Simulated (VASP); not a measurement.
Wanted: the native input for a VASP 6.6.1 run.

- Task: single point
- Functional: PBE
- Potentials or basis: VASP PAW PBE potentials, release 64 (Cd, N, Si)
- Cutoff: 600 eV
- k mesh: 6 × 6 × 4
- Occupations: gaussian, width 0.01 eV
- Spin: no spin polarisation
- Dipole correction: no
- Further INCAR settings: ALGO = Normal; EDIFF = 1e-06; NBANDS = 21

The structure of CdSiN2 lies in POSCAR:

```
CdSiN2
1.0
    3.0339884445      0.0000000000      0.0000000000
    0.0000000000      3.0339884445      0.0000000000
    0.0000000000      0.0000000000      5.1102333328
Cd N Si
1 2 1
Direct
    0.0000000000      0.0000000000      0.0000000000
    0.0000000000      0.5000000000      0.3197391373
    0.5000000000      0.0000000000      0.6802608627
    0.5000000000      0.5000000000      0.5000000000
```

One way to write it, as run:

INCAR

```
PREC = Accurate
ENCUT = 600
EDIFF = 1E-6
ISMEAR = 0
SIGMA = 0.01
LREAL = F
LASPH = T
NELM = 120
ALGO = Normal
ISIF = 2
LWAVE = F
LCHARG = F
GGA = PE
NBANDS = 21
GGA_COMPAT = F
```

KPOINTS

```
regular mesh
0
Gamma
  6 6 4
```

Potentials or basis: VASP PAW PBE potentials, release 64 (Cd, N, Si).

Command:

```sh
$ cat potpaw_PBE.64/Cd/POTCAR potpaw_PBE.64/N/POTCAR potpaw_PBE.64/Si/POTCAR > POTCAR
$ mpirun -np 1 vasp_std > vasp.out
```

It gave:

```
Pressure               : 5.1 GPa
Largest force          : 0.021 eV/Å
Band gap on the k mesh : 1.18 eV (least direct gap 1.22 eV)
```

Caveat: the cell stands under pressure.

Wall time 18 s on 1 thread of Intel Xeon 8481C, on a shared host, peak memory 0.18 GiB.
